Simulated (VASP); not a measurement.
## NaWF3: single point with PBE

NaWF3:

```xyz
5
Lattice="4.0999 0.0000 0.0000 -2.0499 3.5506 0.0000 0.0000 0.0000 5.3787" Properties=species:S:1:pos:R:3 pbc="T T T"
Na    0.0000    0.0000    2.6893
W     0.0000    0.0000    0.0000
F     2.0499    0.0000    2.6893
F    -1.0250    1.7753    2.6893
F     1.0250    1.7753    2.6893
```

The cell was generated, and may not be a known phase.

```yaml
Program: VASP 6.6.1
Task: single point
Functional: PBE
Potentials_or_basis: VASP PAW PBE potentials, release 64 (Na_pv, W_sv, F)
Cutoff: 520 eV
k_mesh: 6 × 6 × 4
Occupations: gaussian, width 0.1 eV
Spin: collinear spin
Starting_moments: "[0.02, 3.43, 0.55, 0.55, 0.55] μB"
Dipole_correction: no
Further_INCAR_settings: ALGO = Normal; EDIFF = 1e-07; NBANDS = 33
```

```yaml
Pressure: 16.8 GPa
Net_moment: 4.97 μB per cell
Site_moments: Na +0.03; W +3.56; F +0.01 μB
Valence_electrons_inside_the_program's_atomic_spheres: Na 6.16; W 11.67; F 5.99
```

Stress tensor (GPa, compression positive):
```
20.38  0.00  0.00
 0.00 20.38  0.00
 0.00  0.00  9.55
```

Levels at points of the mesh, in eV from the Fermi level:
Spin up:
| k point | band 22 | band 23 | band 24 | band 25 | band 26 | band 27 |
| --- | --- | --- | --- | --- | --- | --- |
| (0.00, 0.00, 0.00) | -0.19 | -0.19 | 0.45 | 0.45 | 5.37 | 9.72 |
| (0.50, 0.00, 0.00) | -0.09 | 0.21 | 0.25 | 0.76 | 1.43 | 6.24 |
| (0.00, 0.00, 0.50) | -0.05 | -0.05 | 0.47 | 0.47 | 3.30 | 9.09 |
| (0.50, 0.00, 0.50) | -0.15 | 0.22 | 0.23 | 0.76 | 2.09 | 5.58 |
Spin down:
```
           k point  band 16  band 17  band 18  band 19  band 20  band 21
(0.00, 0.00, 0.00)    -2.08    -1.32    -0.57     0.42     0.42     1.93
(0.50, 0.00, 0.00)    -2.64    -2.60    -2.19     0.20     0.64     2.42
(0.00, 0.00, 0.50)    -2.12    -0.57    -0.39     0.42     0.42     2.03
(0.50, 0.00, 0.50)    -2.63    -2.60    -2.17     0.20     0.96     2.10
```

Run time: 84 s on 1 thread of AMD EPYC 9R45 96-Core Processor (Zen 5), with other jobs on the host, peak memory 0.23 GiB.

Caveat: the stress differs along the axes, from 10 to 20 GPa; spin-orbit coupling is left out, which moves the levels of the heavy elements.
